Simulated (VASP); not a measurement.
# SnBrCl3 (P6_322) in VASP: single point with PBE

Aim: the single point of SnBrCl3 with PBE.

Everything below comes from runs of VASP 6.6.1. Logs are shortened: lines on timing, memory, paths and dates and some standing lists are left out, and cuts for length are marked.

### 1 The cell of the first run

It takes space group P6_322 (No. 182, hexagonal). Conventional cell: a = 7.414 Å, b = 7.414 Å, c = 5.897 Å, α = 90.00°, β = 90.00°, γ = 120.00°. Within 3.5 Å of Sn (site symmetry 32) lie 6 Cl at 2.67 Å. Br (site symmetry 32) has 2 Br at 2.95 Å and 6 Cl at 3.45 Å within 3.9 Å. Cl (site symmetry 2) has 2 Sn at 2.67 Å and 2 Cl at 3.18 Å and 2 Br at 3.45 Å within 3.5 Å.

The cell was generated, and may not be a known phase.

### 2 Single point, PBE

INCAR reads:

```
SYSTEM = SnBrCl3
  PREC = Accurate
  ENCUT = 500
  EDIFF = 1E-6
  ISMEAR = 0
  SIGMA = 0.15
  LREAL = .False.
  LASPH = .True.
  NELM = 120
  ALGO = Normal
  ISIF = 2
  LWAVE = .False.
  LCHARG = .True.
  GGA = PE
  LELF = .True.
  LVHAR = .True.
  NBANDS = 53
  GGA_COMPAT = .False.
```

KPOINTS reads:

```
regular mesh
0
Gamma
  2 2 2
  0 0 0
```

POSCAR reads:

```
SnBrCl3
1.0
    7.4143026433      0.0000000030      0.0000000000
   -3.7071513243      6.4209744389      0.0000000000
    0.0000000000      0.0000000000      5.8968723499
Sn Br Cl
2 2 6
Direct
    0.6666666667      0.3333333333      0.2500000000
    0.3333333333      0.6666666667      0.7500000000
    0.0000000000      0.0000000000      0.7500000000
    0.0000000000      0.0000000000      0.2500000000
    0.0000000000      0.5796677097      0.0000000000
    0.4203322903      0.4203322903      0.0000000000
    0.4203322903      0.0000000000      0.5000000000
    0.5796677097      0.0000000000      0.0000000000
    0.5796677097      0.5796677097      0.5000000000
    0.0000000000      0.4203322903      0.5000000000
```

Potentials or basis: VASP PAW PBE potentials, release 64 (Sn_d, Br, Cl).

Command:

```console
$ cat potpaw_PBE.64/Sn_d/POTCAR potpaw_PBE.64/Br/POTCAR potpaw_PBE.64/Cl/POTCAR > POTCAR
$ mpirun -np 1 vasp_std > vasp.out
```

OUTCAR:

```text
SYSTEM = SnBrCl3
   PREC = Accurate
   ENCUT = 500
   EDIFF = 1E-6
   ISMEAR = 0
   LREAL = .False.
   LASPH = .True.
   NELM = 120
   ISIF = 2
   GGA = PE

 ion  position               nearest neighbor table
   1  0.667  0.333  0.250-   8 2.67  10 2.67   7 2.67   5 2.67   9 2.67   6 2.67
   2  0.333  0.667  0.750-   7 2.67   5 2.67   8 2.67  10 2.67   6 2.67   9 2.67
   3  0.000  0.000  0.750-
   4  0.000  0.000  0.250-
   5  0.000  0.580  0.000-   2 2.67   1 2.67
   6  0.420  0.420  0.000-   2 2.67   1 2.67
   7  0.420  0.000  0.500-   2 2.67   1 2.67
   8  0.580  0.000  0.000-   1 2.67   2 2.67
   9  0.580  0.580  0.500-   1 2.67   2 2.67
  10  0.000  0.420  0.500-   1 2.67   2 2.67

  LATTYP: Found a hexagonal cell.
 ALAT       =     7.4143026433
 C/A-ratio  =     0.7953374220

  Lattice vectors:

 A1 = (   7.4143026433,   0.0000000030,   0.0000000000)
 A2 = (  -3.7071513243,   6.4209744389,   0.0000000000)
 A3 = (   0.0000000000,   0.0000000000,   5.8968723499)

Analysis of symmetry for initial positions (statically):
=====================================================================
 Subroutine PRICEL returns:
 Original cell was already a primitive cell.

 Routine SETGRP: Setting up the symmetry group for a
 hexagonal supercell.

 Subroutine GETGRP returns: Found 12 space group operations
 (whereof  6 operations were pure point group operations)
 out of a pool of 24 trial point group operations.

The static configuration has the point symmetry D_3 .
 The point group associated with its full space group is D_6 .

Analysis of symmetry for dynamics (positions and initial velocities):
=====================================================================
 Subroutine PRICEL returns:
 Original cell was already a primitive cell.

 Routine SETGRP: Setting up the symmetry group for a
 hexagonal supercell.

 Subroutine GETGRP returns: Found 12 space group operations
 (whereof  6 operations were pure point group operations)
 out of a pool of 24 trial point group operations.

The dynamic configuration has the point symmetry D_3 .
 The point group associated with its full space group is D_6 .

 Subroutine INISYM returns: Found 12 space group operations
 (whereof  6 operations are pure point group operations),
 and found     1 'primitive' translations

----------------------------------------------------------------------------------------

                                     Primitive cell

  volume of cell :     280.7327

  direct lattice vectors                    reciprocal lattice vectors
     7.414302643  0.000000003  0.000000000     0.134874451  0.077869801  0.000000000
    -3.707151324  6.420974439  0.000000000    -0.000000000  0.155739601  0.000000000
     0.000000000  0.000000000  5.896872350     0.000000000  0.000000000  0.169581422

  length of vectors
     7.414302643  7.414302643  5.896872350     0.155739601  0.155739601  0.169581422

  position of ions in fractional coordinates (direct lattice)
     0.666666667  0.333333333  0.250000000
     0.333333333  0.666666667  0.750000000
     0.000000000  0.000000000  0.750000000
     0.000000000  0.000000000  0.250000000
     1.000000000  0.579667710  0.000000000
     0.420332290  0.420332290  0.000000000
     0.420332290  0.000000000  0.500000000
     0.579667710  0.000000000  0.000000000
     0.579667710  0.579667710  0.500000000
     1.000000000  0.420332290  0.500000000

  ion indices of the primitive-cell ions
   primitive index   ion index
                 1           1
                 2           2
                 3           3
                 4           4
                 5           5
                 6           6
                 7           7
                 8           8
                 9           9
                10          10

----------------------------------------------------------------------------------------

 KPOINTS: regular mesh

Automatic generation of k-mesh.
 Grid dimensions read from file:
 generate k-points for:    2    2    2

 Generating k-lattice:

  Cartesian coordinates                     Fractional coordinates (reciprocal lattice)
     0.067437226  0.038934900  0.000000000     0.500000000 -0.000000000  0.000000000
    -0.000000000  0.077869801  0.000000000     0.000000000  0.500000000  0.000000000
     0.000000000  0.000000000  0.084790711     0.000000000  0.000000000  0.500000000

  Length of vectors
     0.077869801  0.077869801  0.084790711

  Shift w.r.t. Gamma in fractional coordinates (k-lattice)
     0.000000000  0.000000000  0.000000000

 Subroutine IBZKPT returns following result:
 ===========================================

 Found      4 irreducible k-points:

 Following reciprocal coordinates:
            Coordinates               Weight
  0.000000  0.000000  0.000000      1.000000
  0.500000  0.000000  0.000000      3.000000
  0.000000  0.000000  0.500000      1.000000
  0.500000  0.000000  0.500000      3.000000
   k-points           NKPTS =      4   k-points in BZ     NKDIM =      4   number of bands    NBANDS=     53
   number of dos      NEDOS =    301   number of ions     NIONS =     10
   total plane-waves  NPLWV = 139968
   dimension x,y,z NGX =    54 NGY =   54 NGZ =   48
   dimension x,y,z NGXF=   108 NGYF=  108 NGZF=   96
   ions per type =               2   2   6
   NGX,Y,Z   is equivalent  to a cutoff of  12.11, 12.11, 13.53 a.u.
   NGXF,Y,Z  is equivalent  to a cutoff of  24.22, 24.22, 27.06 a.u.
 SYSTEM =  SnBrCl3
   PREC   = accura    normal or accurate (medium, high low for compatibility)
   ISTART =      0    job   : 0-new  1-cont  2-samecut
   ICHARG =      2    charge: 1-file 2-atom 10-const
   ISPIN  =      1    spin polarized calculation?
   LNONCOLLINEAR =      F non collinear calculations
   LSORBIT =      F    spin-orbit coupling
   LASPH  =      T    aspherical Exc in radial PAW
   ENCUT  =  500.0 eV  36.75 Ry    6.06 a.u.  13.52 13.52 10.75*2*pi/ulx,y,z
   NELM   =    120;   NELMIN=  2; NELMDL= -5     # of ELM steps
   EDIFF  = 0.1E-05   stopping-criterion for ELM
   LREAL  =      F    real-space projection
   EDIFFG = 0.1E-04   stopping-criterion for IOM
   NSW    =      0    number of steps for IOM
   IBRION =     -1    ionic relax: 0-MD 1-quasi-New 2-CG
   NFREE  =      0    steps in history (QN), initial steepest desc. (CG)
   ISIF   =      2    stress and relaxation
   ISYM   =      2    0-nonsym 1-usesym 2-fastsym
   POTIM  = 0.5000    time-step for ionic-motion
   TEBEG  =    0.0;   TEEND  =   0.0 temperature during run
   PSTRESS=    0.0 pullay stress
   NELECT =      84.0000    total number of electrons
   NUPDOWN=      -1.0000    fix difference up-down
   EMIN   =  10.00;   EMAX   =-10.00  energy-range for DOS
   EFERMI =   0.00;   METHOD = LEGACY
   ISMEAR =     0;   SIGMA  =   0.15  broadening in eV -4-tet -1-fermi 0-gaus
   EFERMI_NEDOS =   21; number of points for ismear=-14 and -15
   IALGO  =     38    algorithm
   IMIX   =      4    mixing-type and parameters
     AMIX     =   0.40;   BMIX     =  1.00
     AMIX_MAG =   1.60;   BMIX_MAG =  1.00
  volume/ion in A,a.u.               =      28.07       189.45
  Fermi-wavevector in a.u.,A,eV,Ry     =   1.094973  2.069200 16.312935  1.198967
  Thomas-Fermi vector in A             =   2.231288
   LORBIT       =      0    0 simple, 1 ext, 2 COOP (PROOUT), +10 PAW based schemes
   GGA     = PE    functional components
   LHFCALC =     F    Hartree Fock is set to
   AEXX    =    0.0000 exact exchange contribution
   IVDW    =     0    specifies the selected vdW correction
   LEPSILON=     F    determine dielectric tensor
   LRPA    =     F    only Hartree local field effects (RPA)
 non-spin polarized calculation
 Gauss-broadening in eV      SIGMA  =   0.15
  energy-cutoff  :      500.00
  volume of cell :      280.73
 maximum number of plane-waves:      7162
   NGX = 27   NGY = 27   NGZ = 21

 number of electron      83.9999999 magnetization

 Free energy of the ion-electron system (eV)
  ---------------------------------------------------
  ext. energy  EPLUGINS =         0.00000000
  ---------------------------------------------------
  free energy    TOTEN  =       -26.36446914 eV

  energy without entropy =      -26.25883366  energy(sigma->0) =      -26.31165140

 E-fermi :   1.4237     XC(G=0):  -8.4624

 val. band max:        1.2273773990   @ k =   0.5000   0.0000   0.0000
 cond. band min:       1.4677000636   @ k =   0.5000   0.0000   0.0000
 fundamental gap:      0.2403226646
 Fermi energy:         1.4237126090

 k-point     1 :       0.0000    0.0000    0.0000
  band No.  band energies     occupation
      1     -20.0527      2.00000
      2     -20.0527      2.00000
      3     -20.0453      2.00000
      4     -20.0453      2.00000
      5     -20.0046      2.00000
      6     -20.0046      2.00000
[... 45 lines left out ...]
     52       8.8842      0.00000
     53       9.5426      0.00000

 k-point     2 :       0.5000    0.0000    0.0000
  band No.  band energies     occupation
      1     -20.0566      2.00000
      2     -20.0540      2.00000
      3     -20.0431      2.00000
      4     -20.0407      2.00000
      5     -20.0064      2.00000
      6     -20.0062      2.00000
[... 45 lines left out ...]
     52       8.9503      0.00000
     53       9.1143      0.00000

 k-point     3 :       0.0000    0.0000    0.5000
  band No.  band energies     occupation
      1     -20.0582      2.00000
      2     -20.0582      2.00000
      3     -20.0391      2.00000
      4     -20.0391      2.00000
      5     -20.0075      2.00000
      6     -20.0075      2.00000
[... 45 lines left out ...]
     52       9.6585      0.00000
     53       9.6749      0.00000

 k-point     4 :       0.5000    0.0000    0.5000
  band No.  band energies     occupation
      1     -20.0521      2.00000
      2     -20.0521      2.00000
      3     -20.0457      2.00000
      4     -20.0457      2.00000
      5     -20.0054      2.00000
      6     -20.0054      2.00000
[... 45 lines left out ...]
     52       9.8298      0.00000
     53       9.9852      0.00000

------------------------ aborting loop because EDIFF is reached ----------------------------------------

  FORCE on cell =-STRESS in cart. coord.  units (eV):
  Direction    XX          YY          ZZ          XY          YZ          ZX
  --------------------------------------------------------------------------------------
  -------------------------------------------------------------------------------------
  Total        0.0416030      0.0416030      1.1459678     -0.0000000      0.0000000     -0.0000000
  in kB        0.2374338      0.2374338      6.5401850     -0.0000000      0.0000000     -0.0000000
  external PRESSURE =       2.3383508 kB  Pullay stress =       0.0000000 kB

 VOLUME and BASIS-vectors are now :
 -----------------------------------------------------------------------------
  energy-cutoff  :      500.00
  volume of cell :      280.73
      direct lattice vectors                 reciprocal lattice vectors
     7.414302643  0.000000003  0.000000000     0.134874451  0.077869801  0.000000000
    -3.707151324  6.420974439  0.000000000    -0.000000000  0.155739601  0.000000000
     0.000000000  0.000000000  5.896872350     0.000000000  0.000000000  0.169581422

 POSITION                                       TOTAL-FORCE (eV/Angst)
 -----------------------------------------------------------------------------------
      3.70715      2.14032      1.47422         0.000000      0.000000     -0.000000
     -0.00000      4.28065      4.42265         0.000000      0.000000     -0.000000
      0.00000      0.00000      4.42265         0.000000      0.000000     -0.000000
      0.00000      0.00000      1.47422         0.000000      0.000000     -0.000000
     -2.14892      3.72203      0.00000         0.006374     -0.011041      0.000000
      1.55824      2.69894      0.00000         0.006374      0.011041     -0.000000
      3.11647      0.00000      2.94844         0.012748      0.000000      0.000000
      4.29783      0.00000      0.00000        -0.012748     -0.000000     -0.000000
      2.14892      3.72203      2.94844        -0.006374     -0.011041      0.000000
     -1.55824      2.69894      2.94844        -0.006374      0.011041      0.000000
 -----------------------------------------------------------------------------------
    total drift:                               -0.000000      0.000000     -0.000000

  FREE ENERGIE OF THE ION-ELECTRON SYSTEM (eV)
  ---------------------------------------------------
  free  energy   TOTEN  =       -26.3644691372 eV

  energy  without entropy=      -26.2588336567  energy(sigma->0) =      -26.31165140
```

It took 2.3 min on 1 thread of Intel Xeon 8481C, shared host; peak memory 0.39 GiB.

Results:

* Free energy: -26.3645 eV
* Pressure: 0.2 GPa
* Largest force: 0.013 eV/Å
* Band gap on the k mesh: zero (bands 42 and 43 overlap by 0.47 eV)

Forces in eV/Å, atoms in the order of the input:
```
Sn   0.000  0.000  0.000
Sn   0.000  0.000  0.000
Br   0.000  0.000  0.000
Br   0.000  0.000  0.000
Cl   0.006 -0.011  0.000
Cl   0.006  0.011  0.000
Cl   0.013  0.000  0.000
Cl  -0.013  0.000  0.000
Cl  -0.006 -0.011  0.000
Cl  -0.006  0.011  0.000
```

Caveat: the k points lie up to 0.53 Å⁻¹ apart; semilocal functionals underestimate gaps, and a narrow one can read as zero; spin-orbit coupling is left out, which moves the levels of the heavy elements.

The gap in the log of VASP goes by the Fermi energy; the results here count the filled bands.